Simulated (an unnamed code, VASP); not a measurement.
**ZnCdSe4S2 in VASP and in the unnamed code**

```
CELL_PARAMETERS angstrom
0.05080 -0.06027 4.77858
7.09719 0.15762 0.07560
0.15762 7.14052 -0.08970
ATOMIC_POSITIONS crystal
Zn 0.98203 0.01920 0.98123
Cd 0.97366 0.51204 0.47978
Se 0.13672 0.15388 0.67204
Se 0.16883 0.79768 0.28320
Se 0.86233 0.30707 0.18270
Se 0.86162 0.70729 0.84664
S 0.89593 0.99533 0.52210
S 0.11888 0.50753 0.03231
```

Change from the starting cell: cell x1, atoms moved at random (sigma 0.15 Å) and cell strained at random (1.5 %), then relaxed without symmetry.

Alike in both runs: task relaxation of cell and atoms; functional PBE; k mesh 4 × 2 × 2; occupations gaussian, width 0.1 eV; no spin polarisation.

|  | VASP | unnamed code |
| --- | --- | --- |
| version | VASP 6.6.1 | unnamed code |
| potentials or method | VASP PAW PBE potentials, release 64 (Zn, Cd, Se, S) | scalar-relativistic, plane waves, PAW |
| plane-wave cutoff (eV) | 500 | 420 |
| valence electrons in the cell | 60 | 108 |

|  | VASP | unnamed code | unnamed code less VASP |
| --- | --- | --- | --- |
| gap on the k mesh at the Fermi level, each at its own relaxed structure (eV) | 0.48 | 0.51 | +0.025 |
| relaxed volume (Å³/atom) | 29.60 | 29.51 | -0.098 |
| relaxed length of the cell vector where the two differ most in proportion (Å) | 7.048 | 7.030 | -0.0187 |

VASP's potentials hold 60 valence electrons a cell and the unnamed code's 108, so a difference there can come from the potentials and not from the codes.

The k mesh is coarse, so the values compare programs but aren't converged.

Time and hardware:

- unnamed code: 273 s of wall time on 1 thread of an Arm Neoverse N1, started by `dft run input.yaml --threads 1 --pin off --max-ram 2560MiB --backend cpu --events-out ev --progress --plain --runs-dir out`.

Each run was timed once on a host shared with other jobs, which can slow it. The unnamed code's time covers its whole relaxation, of 9 steps. The unnamed code was a development build. These times show the scale of the cost.
